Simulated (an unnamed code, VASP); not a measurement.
# Al: VASP beside the unnamed code

Contents of INCAR:

```
SYSTEM = Al
ALGO = Normal ; EDIFF = 1E-6
ENCUT = 520 ; GGA = CA
ISIF = 2 ; ISMEAR = -1
LASPH = .True. ; LCHARG = .False.
LREAL = .False. ; LWAVE = .False.
NBANDS = 10 ; NELM = 60
PREC = Accurate ; SIGMA = 0.1
```

KPOINTS

```
k-points
0
Gamma
  18 18 12
  0 0 0
```

POSCAR

```
Al
1.0
   -3.1177802488      2.7317257121      1.2961257338
    2.7317257121     -3.1177802488      1.2961257338
    2.2655422105      2.2655422105     -2.0031853248
Al
2
Direct
    0.9895142962      0.0104857038      0.0000000000
    0.7604857038      0.2395142962      0.5000000000
```

Input for the unnamed code:

```yaml
crystal:
  lattice:
    - [-3.1177802488, 2.7317257121, 1.2961257338]
    - [2.7317257121, -3.1177802488, 1.2961257338]
    - [2.2655422105, 2.2655422105, -2.0031853248]
  atoms:
    - { symbol: Al, position: [0.9895142962, 0.0104857038, 0.0] }
    - { symbol: Al, position: [0.7604857038, 0.2395142962, 0.5] }
hamiltonian:
  xc: lda
  pseudopotentials:
    kind: paw
    paw:
      Al: "pseudopotentials/Al.paw"
basis:
  ecutwfc: 420
  fft_grid_basis: typed
kpoints:
  mp_grid: { grid: [18, 18, 12], shift: [0, 0, 0] }
magnetization:
  spin_polarized: false
scf:
  occupations: { method: fermi_dirac, width: 0.1 }
  lower_state_search: "off"
output:
  stress: true
  write_density: true
  write_potential: true
  elf: true
  volumetric_format: npy
```

Alike in both runs: task single point; functional LDA; k mesh 18 × 18 × 12; occupations fermi-dirac, width 0.1 eV; no spin polarisation.

|  | VASP | unnamed code |
| --- | --- | --- |
| version | VASP 6.6.1 | unnamed code |
| potentials or method | VASP PAW LDA potentials, release 64 (Al), cutoff 520 eV | plane waves (420 eV) with PAW, scalar-relativistic |
| valence electrons in the cell | 6 | 6 |

```csv
,VASP,unnamed code,unnamed code less VASP
pressure (GPa),13.0,12.9,-0.17
"traceless stress, the component that is largest in VASP (GPa)",-0.49,-0.48,+0.007
```

LDA's correlation is that of Perdew and Zunger in VASP and of Perdew and Wang (1992) in the unnamed code.
